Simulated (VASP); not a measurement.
# BP (R3m) in VASP: G0W0 quasiparticle levels with PBE

Aim: the G0W0 quasiparticle levels of BP with PBE.

Everything below comes from runs of VASP 6.6.1. Logs are shortened: lines on timing, memory, paths and dates and some standing lists are left out, and cuts for length are marked.

## Step 1: The cell of the first run

The structure is trigonal, space group R3m (No. 160). Conventional cell: a = 3.208 Å, b = 3.208 Å, c = 8.251 Å, α = 90.00°, β = 90.00°, γ = 120.00°. B (site symmetry 3m) has 4 P at 1.98 to 2.05 Å within 2.6 Å. Within 2.6 Å of P (site symmetry 3m) lie 4 B at 1.98 to 2.05 Å.

## Step 2: G0W0 quasiparticle levels, PBE

POSCAR

```
BP
1.0
    0.0756105226      2.3439262006      2.3439262006
    2.3439262006      0.0756105226      2.3439262006
    2.3439262006      2.3439262006      0.0756105226
B P
1 1
Direct
    0.0007084724      0.0007084724      0.0007084724
    0.2492915276      0.2492915276      0.2492915276
```

INCAR.step1

```
ALGO = Normal
EDIFF = 1E-8
ENCUT = 500
GGA = PE
ISMEAR = 0
LASPH = T
LCHARG = F
LREAL = F
LWAVE = T
NELM = 100
PREC = Accurate
SIGMA = 0.01
```

INCAR.step2

```
ALGO = Exact
EDIFF = 1E-8
ENCUT = 500
GGA = PE
ISMEAR = 0
ISTART = 1
LASPH = T
LCHARG = F
LOPTICS = T
LREAL = F
LWAVE = T
NBANDS = 106
NELM = 1
PREC = Accurate
SIGMA = 0.01
```

INCAR.step3

```
ALGO = EVGW0
EDIFF = 1E-8
ENCUT = 500
ENCUTGW = 150.0
GGA = PE
ISMEAR = 0
ISTART = 1
LASPH = T
LCHARG = F
LREAL = F
LWAVE = F
NBANDS = 106
NBANDSGW = 12
NELMGW = 1
NOMEGA = 96
OMEGAMAX = 20
PREC = Accurate
PRECFOCK = Fast
SIGMA = 0.01
```

KPOINTS

```
k-points
0
Gamma
  6 6 6
```

Potentials or basis: VASP PAW PBE potentials, release 64 (B_GW, P_GW).

Command:

```bash
$ cat potpaw_PBE.64/B_GW/POTCAR potpaw_PBE.64/P_GW/POTCAR > POTCAR
$ cp INCAR.step1 INCAR
$ mpirun -np 1 vasp_std > vasp.out
$ cp INCAR.step2 INCAR
$ mpirun -np 1 vasp_std > vasp.out
$ cp INCAR.step3 INCAR
$ mpirun -np 1 vasp_std > vasp.out
```

OUTCAR:

```text
EDIFF = 1E-8
   ENCUT = 500
   ENCUTGW = 150.0
   GGA = PE
   ISMEAR = 0
   ISTART = 1
   LASPH = T
   LREAL = F
   NELMGW = 1
   PREC = Accurate
   PRECFOCK = Fast

 ion  position               nearest neighbor table
   1  0.001  0.001  0.001-   2 1.98   2 1.98   2 1.98   2 2.05
   2  0.249  0.249  0.249-   1 1.98   1 1.98   1 1.98   1 2.05

  LATTYP: Found a trigonal (rhomboedric) cell.
 ALAT       =     3.3156744440
 COS(alpha) =     0.5319812793

  Lattice vectors:

 A1 = (   0.0756105226,   2.3439262006,   2.3439262006)
 A2 = (   2.3439262006,   0.0756105226,   2.3439262006)
 A3 = (   2.3439262006,   2.3439262006,   0.0756105226)

Analysis of symmetry for initial positions (statically):
=====================================================================
 Subroutine PRICEL returns:
 Original cell was already a primitive cell.

 Routine SETGRP: Setting up the symmetry group for a
 trigonal (rhombohedral) supercell.

 Subroutine GETGRP returns: Found  6 space group operations
 (whereof  6 operations were pure point group operations)
 out of a pool of 12 trial point group operations.

The static configuration has the point symmetry C_3v.

Analysis of symmetry for dynamics (positions and initial velocities):
=====================================================================
 Subroutine PRICEL returns:
 Original cell was already a primitive cell.

 Routine SETGRP: Setting up the symmetry group for a
 trigonal (rhombohedral) supercell.

 Subroutine GETGRP returns: Found  6 space group operations
 (whereof  6 operations were pure point group operations)
 out of a pool of 12 trial point group operations.

The dynamic configuration has the point symmetry C_3v.

 Subroutine INISYM returns: Found  6 space group operations
 (whereof  6 operations are pure point group operations),
 and found     1 'primitive' translations

----------------------------------------------------------------------------------------

                                     Primitive cell

  volume of cell :      24.5092

  direct lattice vectors                    reciprocal lattice vectors
     0.075610523  2.343926201  2.343926201    -0.223926728  0.216929018  0.216929018
     2.343926201  0.075610523  2.343926201     0.216929018 -0.223926728  0.216929018
     2.343926201  2.343926201  0.075610523     0.216929018  0.216929018 -0.223926728

  length of vectors
     3.315674444  3.315674444  3.315674444     0.379815188  0.379815188  0.379815188

  position of ions in fractional coordinates (direct lattice)
     0.000708472  0.000708472  0.000708472
     0.249291528  0.249291528  0.249291528

  ion indices of the primitive-cell ions
   primitive index   ion index
                 1           1
                 2           2

----------------------------------------------------------------------------------------

 KPOINTS: k-points

Automatic generation of k-mesh.
 Grid dimensions read from file:
 generate k-points for:    6    6    6

 Generating k-lattice:

  Cartesian coordinates                     Fractional coordinates (reciprocal lattice)
    -0.037321121  0.036154836  0.036154836     0.166666667 -0.000000000 -0.000000000
     0.036154836 -0.037321121  0.036154836    -0.000000000  0.166666667 -0.000000000
     0.036154836  0.036154836 -0.037321121    -0.000000000 -0.000000000  0.166666667

  Length of vectors
     0.063302531  0.063302531  0.063302531

  Shift w.r.t. Gamma in fractional coordinates (k-lattice)
     0.000000000  0.000000000  0.000000000

 Subroutine IBZKPT returns following result:
 ===========================================

 Found     32 irreducible k-points:

 Following reciprocal coordinates:
            Coordinates               Weight
  0.000000  0.000000  0.000000      1.000000
  0.166667 -0.000000 -0.000000      6.000000
  0.333333  0.000000  0.000000      6.000000
  0.500000  0.000000 -0.000000      3.000000
  0.166667  0.166667  0.000000      6.000000
  0.333333  0.166667 -0.000000     12.000000
[... 16 lines left out ...]
  0.500000  0.500000  0.166667      6.000000
 -0.333333  0.500000  0.166667     12.000000
 [... further k-points ...]
   k-points           NKPTS =     32   k-points in BZ     NKDIM =    216   number of bands    NBANDS=    106
   number of dos      NEDOS =    301   number of ions     NIONS =      2
   total plane-waves  NPLWV =  13824
   dimension x,y,z NGX =    24 NGY =   24 NGZ =   24
   dimension x,y,z NGXF=    48 NGYF=   48 NGZF=   48
   ions per type =               1   1
   NGX,Y,Z   is equivalent  to a cutoff of  12.03, 12.03, 12.03 a.u.
   NGXF,Y,Z  is equivalent  to a cutoff of  24.07, 24.07, 24.07 a.u.
 SYSTEM =  unknown system
   PREC   = accura    normal or accurate (medium, high low for compatibility)
   ISTART =      1    job   : 0-new  1-cont  2-samecut
   ICHARG =      0    charge: 1-file 2-atom 10-const
   ISPIN  =      1    spin polarized calculation?
   LNONCOLLINEAR =      F non collinear calculations
   LSORBIT =      F    spin-orbit coupling
   LASPH  =      T    aspherical Exc in radial PAW
   ENCUT  =  500.0 eV  36.75 Ry    6.06 a.u.   6.05  6.05  6.05*2*pi/ulx,y,z
   NELM   =     60;   NELMIN=  2; NELMDL=  0     # of ELM steps
   EDIFF  = 0.1E-07   stopping-criterion for ELM
   LREAL  =      F    real-space projection
   EDIFFG = 0.1E-06   stopping-criterion for IOM
   NSW    =      0    number of steps for IOM
   IBRION =     -1    ionic relax: 0-MD 1-quasi-New 2-CG
   NFREE  =      0    steps in history (QN), initial steepest desc. (CG)
   ISIF   =      0    stress and relaxation
   ISYM   =      3    0-nonsym 1-usesym 2-fastsym
   POTIM  = 0.5000    time-step for ionic-motion
   TEBEG  =    0.0;   TEEND  =   0.0 temperature during run
   PSTRESS=    0.0 pullay stress
   NELECT =       8.0000    total number of electrons
   NUPDOWN=      -1.0000    fix difference up-down
   EMIN   =  10.00;   EMAX   =-10.00  energy-range for DOS
   EFERMI =   0.00;   METHOD = LEGACY
   ISMEAR =     0;   SIGMA  =   0.01  broadening in eV -4-tet -1-fermi 0-gaus
   EFERMI_NEDOS =   21; number of points for ismear=-14 and -15
   IALGO  =     38    algorithm
   IMIX   =      4    mixing-type and parameters
     AMIX     =   0.40;   BMIX     =  1.00
     AMIX_MAG =   1.60;   BMIX_MAG =  1.00
  volume/ion in A,a.u.               =      12.25        82.70
  Fermi-wavevector in a.u.,A,eV,Ry     =   1.127184  2.130069 17.286804  1.270544
  Thomas-Fermi vector in A             =   2.263869
   LORBIT       =      0    0 simple, 1 ext, 2 COOP (PROOUT), +10 PAW based schemes
   GGA     = PE    functional components
   LHFCALC =     T    Hartree Fock is set to
   PRECFOCK=fast      Normal, Fast or Accurate (Low or Medium for compatibility)
   ENCUT4O =  -1.0   cutoff for four orbital integrals eV
   NKREDX  =     1    reduce k-point grid by
   NKREDY  =     1    reduce k-point grid by
   NKREDZ  =     1    reduce k-point grid by
   AEXX    =    1.0000 exact exchange contribution
   HFSCREEN=    0.0000 screening length (either q_TF or 0.3 A-1)
   HFSCREENC=   0.0000 screening length for correlation (either q_TF or 0.3 A-1)
   ENCUTFOCK=  -1.0 apply spherical cutoff to Coloumb kernel
   IVDW    =     0    specifies the selected vdW correction
   LEPSILON=     F    determine dielectric tensor
   LRPA    =     F    only Hartree local field effects (RPA)
   LRPAFORCE           =     F    calculate RPA forces
   ENCUTGW             = 150.0    cutoff for response function in eV
   ENCUTGWSOFT         = 120.0    soft cutoff for Coulomb kernel in GW response function in eV
   ENCUTLF             =  -1.0    cutoff for local field effects
   NELMGW              =     1    number of iterations in solving QP/BSE equation
   NELMHF              =     1    number of iterations in the inner HF iteration
   NKREDLFX            =     1    NKREDLFY  =   1   NKREDLFZ  =   1
 non-spin polarized calculation
 Gauss-broadening in eV      SIGMA  =   0.01
  energy-cutoff  :      500.00
  volume of cell :       24.51
 maximum number of plane-waves:       631
  NGX = 14; NGY = 14; NGZ = 14
   NGX = 13   NGY = 13   NGZ = 13
 maximum number of plane-waves:       113
 NGX is ok and might be reduce to    14

 QP shifts <psi_nk| G(iteration)W_0 |psi_nk>: iteration 1
 for sc-GW calculations column KS-energies equals QP-energies in previous step
 and V_xc(KS)=  KS-energies - (<T + V_ion + V_H > + <T+V_H+V_ion>^1  + <V_x>^1)

 k-point   1 :       0.0000    0.0000    0.0000
  band No.  KS-energies  QP-energies   sigma(KS)   V_xc(KS)     V^pw_x(r,r')   Z            occupation Imag(sigma)

      1      -8.4535      -9.1730     -12.9970     -11.9554     -20.2630       0.6908       2.0000       1.2632
      2       6.3862       5.8535     -13.6578     -12.9799     -14.5403       0.7857       2.0000       0.0188
      3       6.6934       6.1743     -13.9029     -13.2416     -14.8729       0.7849       2.0000       0.0197
      4       6.6934       6.1743     -13.9029     -13.2416     -14.8729       0.7849       2.0000       0.0197
      5       9.2481       9.5867     -11.4529     -11.8852      -7.2051       0.7832       0.0000      -0.0531
      6      10.2204      10.5985     -11.4864     -11.9719      -6.9462       0.7789       0.0000      -0.0600
      7      10.2204      10.5985     -11.4864     -11.9719      -6.9462       0.7789       0.0000      -0.0600
      8      13.3956      13.7578     -12.2206     -12.7048      -6.3410       0.7483       0.0000      -0.1117
      9      17.8563      17.7393      -9.4108      -9.2607      -3.2744       0.7795       0.0000      -0.3048
     10      18.5064      18.9463     -11.0180     -11.5879      -4.8654       0.7719       0.0000      -0.2766
     11      18.5064      18.9463     -11.0180     -11.5879      -4.8654       0.7719       0.0000      -0.2766
     12      21.8719      21.8929      -9.7864      -9.8136      -2.7741       0.7711       0.0000      -0.6553

 k-point   2 :       0.1667   -0.0000   -0.0000
  band No.  KS-energies  QP-energies   sigma(KS)   V_xc(KS)     V^pw_x(r,r')   Z            occupation Imag(sigma)

      1      -7.9619      -8.6855     -13.0347     -11.9975     -20.1142       0.6976       2.0000       1.2003
      2       3.9677       3.3299     -13.4692     -12.6366     -15.3284       0.7661       2.0000       0.0391
      3       5.7625       5.2209     -13.5103     -12.8177     -14.5604       0.7821       2.0000       0.0213
      4       5.9994       5.4584     -13.7388     -13.0458     -14.8998       0.7807       2.0000       0.0226
      5      10.0336      10.3683     -11.6573     -12.0876      -7.1362       0.7778       0.0000      -0.0594
      6      10.6566      11.0070     -11.5371     -11.9871      -6.8633       0.7784       0.0000      -0.0632
      7      11.1111      11.5106     -11.5857     -12.1032      -6.7428       0.7720       0.0000      -0.0689
      8      14.8147      15.1660     -12.0506     -12.5257      -5.8319       0.7396       0.0000      -0.1623
      9      17.1363      17.4456     -10.5155     -10.9148      -4.5755       0.7745       0.0000      -0.2355
     10      17.5150      17.8446     -10.6089     -11.0338      -4.6309       0.7756       0.0000      -0.2516
     11      19.0930      19.0707      -9.6688      -9.6400      -3.2538       0.7728       0.0000      -0.3863
     12      21.6048      21.5865      -9.7312      -9.7075      -2.9141       0.7731       0.0000      -0.5909
[... 324 lines left out ...]
      1      -4.6851      -5.3391     -13.3857     -12.4673     -19.2010       0.7120       2.0000       0.7065
      2      -0.6781      -1.4111     -13.4389     -12.4161     -17.5736       0.7166       2.0000       0.2304
      3       1.4974       0.7936     -12.7783     -11.8331     -15.4901       0.7447       2.0000       0.0791
      4       3.3167       2.6374     -13.3915     -12.4981     -15.5952       0.7604       2.0000       0.0448
      5       8.8354       9.0182     -10.6386     -10.8687      -6.3166       0.7941       0.0000      -0.0548
      6      10.4869      10.7196     -10.6512     -10.9479      -5.8599       0.7846       0.0000      -0.0673
      7      16.4183      16.8771     -11.8710     -12.4934      -5.1182       0.7371       0.0000      -0.2735
      8      16.9245      17.3579     -11.9723     -12.5598      -5.1038       0.7376       0.0000      -0.2985
      9      19.5387      19.9196     -11.6031     -12.1173      -4.3338       0.7406       0.0000      -0.4840
     10      21.0098      21.3872     -11.2113     -11.7082      -4.2025       0.7594       0.0000      -0.5552
     11      23.1454      23.4853     -11.9039     -12.3635      -4.1120       0.7397       0.0000      -0.7777
     12      25.0247      25.3970     -11.5969     -12.0950      -4.0291       0.7475       0.0000      -0.9292

 k-point  24 :      -0.3333    0.5000    0.1667
  band No.  KS-energies  QP-energies   sigma(KS)   V_xc(KS)     V^pw_x(r,r')   Z            occupation Imag(sigma)

      1      -3.6846      -4.3050     -13.5862     -12.7209     -18.9611       0.7170       2.0000       0.5656
      2      -1.3996      -2.1595     -13.4903     -12.4205     -18.0631       0.7104       2.0000       0.3005
      3       1.4925       0.7859     -12.7007     -11.7521     -15.3678       0.7449       2.0000       0.0768
      4       1.7313       1.0292     -12.7933     -11.8536     -15.4412       0.7471       2.0000       0.0725
      5      10.2292      10.4635     -10.7907     -11.0903      -6.0535       0.7819       0.0000      -0.0654
      6      11.1736      11.4365     -10.8898     -11.2258      -6.0228       0.7823       0.0000      -0.0696
      7      15.1345      15.5130     -11.5266     -12.0365      -5.1615       0.7424       0.0000      -0.2049
      8      16.3008      16.7042     -11.6268     -12.1689      -5.0796       0.7440       0.0000      -0.2473
      9      19.0511      19.4665     -11.6762     -12.2370      -4.4777       0.7406       0.0000      -0.4521
     10      22.2209      22.6097     -11.7169     -12.2377      -4.2027       0.7465       0.0000      -0.6771
     11      22.3814      22.7951     -11.7398     -12.2954      -4.1614       0.7446       0.0000      -0.6882
     12      26.4548      26.6909     -11.4723     -11.7929      -3.7333       0.7366       0.0000      -0.9834

 [... further k-points ...]
```

Wall time 9.4 min (1 thread of AMD EPYC 9R45 (Zen 5), shared host); peak memory 0.53 GiB.

What came out:

- Quasiparticle gap: 1.78 eV
- Least direct quasiparticle gap: 3.41 eV
- Band gap of the starting levels on the mesh: 1.13 eV
- Least direct gap of the starting levels on the mesh: 2.55 eV

Caveat: the k points lie up to 0.40 Å⁻¹ apart; bands, screening cutoff and mesh are small and nothing is extrapolated, so the quasiparticle values aren't converged.
